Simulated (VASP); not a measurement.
Input of a VASP 6.6.1 run:

Contents of INCAR:

```
  ALGO = Normal
  EDIFF = 1E-6
  ENCUT = 600
  GGA = PE
  GGA_COMPAT = F
  ISIF = 2
  ISMEAR = 0
  LASPH = T
  LCHARG = F
  LREAL = F
  LWAVE = F
  NBANDS = 35
  NELM = 120
  PREC = Accurate
  SIGMA = 0.02
```

KPOINTS

```
k-points
0
Gamma
  6 6 8
```

Contents of POSCAR:

```
SnO2
1.0
    4.8274536156      0.0000000000      0.0000000000
    0.0000000000      4.8274536156      0.0000000000
    0.0000000000      0.0000000000      3.2379290812
Sn O
2 4
Direct
    0.0000000000      0.0000000000      0.0000000000
    0.5000000000      0.5000000000      0.5000000000
    0.3065971732      0.3065971732      0.0000000000
    0.6934028268      0.6934028268      0.0000000000
    0.1934028268      0.8065971732      0.5000000000
    0.8065971732      0.1934028268      0.5000000000
```

Potentials or basis: VASP PAW PBE potentials, release 64 (Sn_d, O).

The run is started by

```sh
$ cat potpaw_PBE.64/Sn_d/POTCAR potpaw_PBE.64/O/POTCAR > POTCAR
$ mpirun -np 1 vasp_std > vasp.out
```

Question: Predict the pressure.

Answer: 0.5 GPa.

Question: Estimate the largest force.

Answer: 0.019 eV/Å.

Question: What does it give for the band gap on the k mesh?

Answer: 0.67 eV.

Forces on the atoms (eV/Å):
```
Sn   0.000  0.000  0.000
Sn   0.000  0.000  0.000
O   -0.013 -0.013  0.000
O    0.013  0.013  0.000
O    0.013 -0.013  0.000
O   -0.013  0.013  0.000
```

Caveat: semilocal functionals underestimate gaps, and a narrow one can read as zero; spin-orbit coupling is left out, which moves the levels of the heavy elements.

Run time: the PBE single point behind this (6 atoms in its input) needed 2 min of wall time on one MPI rank of Intel Xeon 8481C. The host was shared, so the time is rough.
